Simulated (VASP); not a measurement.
# Zn12H (a cell with a defect) in VASP: a series of runs, part 2 of 2

VASP 6.6.1.

## (5) Single point, LDA

INCAR reads:

```
PREC = Accurate
ENCUT = 400
EDIFF = 1E-6
ISMEAR = 0
SIGMA = 0.05
LREAL = False
LASPH = True
NELM = 120
ALGO = Normal
ISIF = 2
LWAVE = False
LCHARG = True
GGA = CA
LELF = True
LVHAR = True
NBANDS = 84
GGA_COMPAT = False
```

KPOINTS reads:

```
regular mesh
0
Gamma
  4 3 3
```

POSCAR reads:

```
Zn12H
1.0
    5.3200000000      0.0000000000      0.0000000000
   -3.9900000000      6.9108830000      0.0000000000
    0.0000000000      0.0000000000      4.9369600000
Zn H
12 1
Direct
   -0.0046572861     -0.0098731233      0.0073123947
    0.1740837676      0.2085172040      0.5329723149
    0.0091161056      0.3287828777      0.0072779605
    0.1812370286      0.5413691709      0.5070531258
    0.0333289192      0.6821458271      0.0699055694
    0.1856086295      0.8839115060      0.5367061917
    0.5134797836      0.0048422177      0.0036366509
    0.6843831690      0.2089106414      0.5024008702
    0.4811492094      0.3092651113      0.0659521244
    0.6770198739      0.5483024383      0.4978782490
    0.4936938680      0.6663908215      0.0025226050
    0.6780445628      0.8778310963      0.5195190968
    0.7231506337      0.5205349302     -0.1357904459
```

Potentials or basis: VASP PAW LDA potentials, release 64 (Zn, H).

Launch:

```console
$ cat potpaw_LDA.64/Zn/POTCAR potpaw_LDA.64/H/POTCAR > POTCAR
$ mpirun -np 1 vasp_std > vasp.out
```

OUTCAR:

```text
PREC = Accurate
   ENCUT = 400
   EDIFF = 1E-6
   ISMEAR = 0
   LREAL = False
   LASPH = True
   NELM = 120
   ISIF = 2
   GGA = CA

 ion  position               nearest neighbor table
   1  0.995  0.990  0.007-   9 2.58   5 2.58   7 2.62  11 2.63   3 2.67   7 2.70   2 2.79  12 2.82
                             6 2.83  12 2.92   2 3.00
   2  0.174  0.209  0.533-   8 2.61   6 2.62  12 2.64   4 2.64  10 2.70   9 2.71   8 2.72   1 2.79
                             3 2.83   9 2.99   1 3.00   3 3.04
   3  0.009  0.329  0.007-   9 2.61   7 2.61  11 2.64   1 2.67   9 2.75   5 2.77   2 2.83   8 2.87
                             4 2.87   4 2.87   8 2.91   2 3.04
   4  0.181  0.541  0.507-  10 2.61   2 2.64   8 2.65  12 2.66  10 2.71   5 2.72   6 2.73  11 2.84
                             3 2.87   3 2.87  11 2.88
   5  0.033  0.682  0.070-  13 1.81  11 2.54   1 2.58   7 2.59  10 2.68   6 2.69   4 2.72   3 2.77
                            11 2.83   9 2.96   6 2.98
   6  0.186  0.884  0.537-   2 2.62   8 2.63  12 2.65  12 2.68   5 2.69  10 2.70   4 2.73   7 2.76
                             1 2.83   5 2.98   7 3.04
[... 1878 lines left out ...]

  FORCE on cell =-STRESS in cart. coord.  units (eV):
  Direction    XX          YY          ZZ          XY          YZ          ZX
  --------------------------------------------------------------------------------------
  -------------------------------------------------------------------------------------
  Total       -4.7087487    -10.3300565     -5.5789575     -1.8320084      0.2107645     -0.4253518
  in kB      -41.5634240    -91.1818706    -49.2446274    -16.1708653      1.8603869     -3.7545170
  external PRESSURE =     -60.6633074 kB  Pullay stress =       0.0000000 kB

 VOLUME and BASIS-vectors are now :
 -----------------------------------------------------------------------------
  energy-cutoff  :      400.00
  volume of cell :      181.51
      direct lattice vectors                 reciprocal lattice vectors
     5.320000000  0.000000000  0.000000000     0.187969925  0.108524482  0.000000000
    -3.990000000  6.910883000  0.000000000     0.000000000  0.144699310  0.000000000
     0.000000000  0.000000000  4.936960000     0.000000000  0.000000000  0.202553798

 POSITION                                       TOTAL-FORCE (eV/Angst)
 -----------------------------------------------------------------------------------
      1.34462      6.84265      0.03610         0.002701     -0.001606     -0.006855
      0.09414      1.44104      2.63126         0.015642     -0.002154     -0.003416
     -1.26335      2.27218      0.03593        -0.002583      0.003510     -0.027226
     -1.19588      3.74134      2.50330         0.007586     -0.004444      0.005206
     -2.54445      4.71423      0.34512         0.012766     -0.004374      0.012818
     -2.53937      6.10861      2.64970         0.010460     -0.003320      0.001419
      2.71239      0.03346      0.01795         0.010185     -0.005498     -0.003040
      2.80736      1.44376      2.48033         0.011149      0.002463      0.009914
      1.32575      2.13730      0.32560         0.012458     -0.009638      0.013897
      1.41402      3.78925      2.45801         0.013173     -0.004103      0.005721
     -0.03245      4.60535      0.01245         0.003075     -0.002462     -0.008982
      0.10465      6.06659      2.56485         0.010666     -0.005590     -0.020748
      1.77023      3.59736      4.26657        -0.107280      0.037216      0.021294
 -----------------------------------------------------------------------------------
    total drift:                               -0.003989     -0.001938     -0.014442

  FREE ENERGIE OF THE ION-ELECTRON SYSTEM (eV)
  ---------------------------------------------------
  free  energy   TOTEN  =       -24.8685656036 eV

  energy  without entropy=      -24.8614256303  energy(sigma->0) =      -24.86499562
```

OSZICAR:

```text
N       E                     dE             d eps       ncg     rms          rms(c)
DAV:   1     0.110727288800E+04    0.11073E+04   -0.57327E+04  3192   0.234E+03
DAV:   2     0.951278409200E+02   -0.10121E+04   -0.98637E+03  3192   0.522E+02
DAV:   3    -0.224520062273E+02   -0.11758E+03   -0.11467E+03  3236   0.170E+02
DAV:   4    -0.267199949310E+02   -0.42680E+01   -0.42119E+01  3464   0.367E+01
DAV:   5    -0.267455840458E+02   -0.25589E-01   -0.25523E-01  3380   0.230E+00    0.111E+01
DAV:   6    -0.250343132014E+02    0.17113E+01   -0.82102E+00  3616   0.290E+01    0.816E+00
DAV:   7    -0.249192616321E+02    0.11505E+00   -0.71489E-01  3368   0.625E+00    0.406E+00
DAV:   8    -0.248717166744E+02    0.47545E-01   -0.97368E-02  3788   0.664E+00    0.708E-01
DAV:   9    -0.248684317515E+02    0.32849E-02   -0.26424E-02  3484   0.445E+00    0.172E-01
DAV:  10    -0.248685991524E+02   -0.16740E-03   -0.93729E-03  3484   0.575E-01    0.980E-02
DAV:  11    -0.248685562364E+02    0.42916E-04   -0.10089E-03  3580   0.654E-01    0.450E-02
DAV:  12    -0.248685619035E+02   -0.56671E-05   -0.18956E-04  4332   0.177E-01    0.173E-02
DAV:  13    -0.248685647428E+02   -0.28393E-05   -0.75759E-05  3484   0.167E-01    0.120E-02
DAV:  14    -0.248685654108E+02   -0.66803E-06   -0.15475E-05  3460   0.858E-02    0.346E-03
DAV:  15    -0.248685656036E+02   -0.19278E-06   -0.28372E-06  2012   0.206E-02
   1 F= -.24868566E+02 E0= -.24864996E+02  d E =-.713997E-02
```

It took 4.1 min on 1 thread of Oxide Virtual Turin-like, shared host; peak memory 0.24 GiB.

What came out:

```yaml
Free_energy: -24.8686 eV
Pressure: -6.1 GPa
Largest_force: 0.116 eV/Å
Band_gap_on_the_k_mesh: zero (an odd number of electrons rules out a gap without spin polarisation)
```

Forces in eV/Å, atoms in the order of the input:
```
Zn   0.003 -0.002 -0.007
Zn   0.016 -0.002 -0.003
Zn  -0.003  0.004 -0.027
Zn   0.008 -0.004  0.005
Zn   0.013 -0.004  0.013
Zn   0.010 -0.003  0.001
Zn   0.010 -0.005 -0.003
Zn   0.011  0.002  0.010
Zn   0.012 -0.010  0.014
Zn   0.013 -0.004  0.006
Zn   0.003 -0.002 -0.009
Zn   0.011 -0.006 -0.021
H   -0.107  0.037  0.021
```

Stress tensor (GPa, compression positive):
```
-4.16 -1.62 -0.38
-1.62 -9.12  0.19
-0.38  0.19 -4.92
```

Levels at points of the mesh, in eV from the Fermi level:
```
           k point  band 69  band 70  band 71  band 72  band 73  band 74  band 75  band 76
(0.00, 0.00, 0.00)    -2.61    -1.27    -1.04    -0.44     0.07     0.27     0.52     1.27
(0.50, 0.00, 0.00)    -1.94    -1.51    -1.42    -1.38    -0.73    -0.58    -0.33     0.08
```

Caveat: the k points lie up to 0.42 Å⁻¹ apart, too coarse for converged energies and pressures of a metal.

## (6) Overview

| cell | gap on the mesh (eV) | pressure (GPa) | largest force (eV/Å) |
| --- | --- | --- | --- |
| as given, atomic positions A | none | -6.4 | 0.15 |
| as given, atomic positions B | none | -5.9 | 0.02 |
| as given, atomic positions C | none | -5.9 | 0.01 |
| as given, atomic positions D | none | -6.1 | 0.12 |

Alike in all rows: task single point; level LDA; potentials or basis VASP PAW LDA potentials, release 64 (Zn, H); no spin polarisation; k mesh 4 × 3 × 3; cutoff (eV) 400; smearing gaussian 0.05 eV.

Caveats: all runs use coarse meshes.

Absolute energies hang on the potentials; compare differences alone.
